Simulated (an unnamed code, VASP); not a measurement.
ZnBrF in VASP and in the unnamed code

```xyz
6
Lattice="3.5246 0.0000 0.0000 0.0000 3.5246 0.0000 0.0000 0.0000 4.9845" Properties=species:S:1:pos:R:3 pbc="T T T"
Zn    1.7623    0.0000    3.7384
Zn    0.0000    1.7623    1.2461
Br    1.7623    1.7623    2.4922
Br    0.0000    0.0000    2.4922
F     0.0000    0.0000    0.0000
F     1.7623    1.7623    0.0000
```

Alike in both runs: task relaxation of cell and atoms; functional PBE; k mesh 6 × 6 × 4; occupations gaussian, width 0.1 eV; no spin polarisation.

|  | VASP | unnamed code |
| --- | --- | --- |
| version | VASP 6.6.1 | unnamed code |
| potentials or method | VASP PAW PBE potentials, release 64 (Zn, Br, F_h), cutoff 1350 eV | scalar-relativistic, plane waves, PAW |
| valence electrons in the cell | 52 | 52 |

```tsv
	VASP	unnamed code	unnamed code less VASP
gap on the k mesh at the Fermi level, each at its own relaxed structure (eV)	none	none	-
relaxed volume (Å³/atom)	18.32	18.28	-0.045
relaxed length of the cell vector where the two differ most in proportion (Å)	5.811	5.799	-0.0116
```

A gap of «none» marks a metal or a gap that the smearing closes.

Noted on VASP's run: the volume moved by over 15 %.

Run times:

|  | VASP | unnamed code |
| --- | --- | --- |
| wall time | not given | 59 s |
| run on | 1 core | 1 thread |
| processor | AMD EPYC 9R45 (Zen 5) | Intel Xeon Platinum 8375C (Ice Lake) |
| launch command | `mpirun -np 1 vasp_std > vasp.out` | `dft run input.yaml --threads 1 --pin off --max-ram 2048MiB --backend cpu --events-out ev --progress --plain --runs-dir out` |

Each time is that of a single run on a host shared with other jobs, which can slow it. The unnamed code's time covers its whole relaxation, of 13 steps. The unnamed code was a development build.
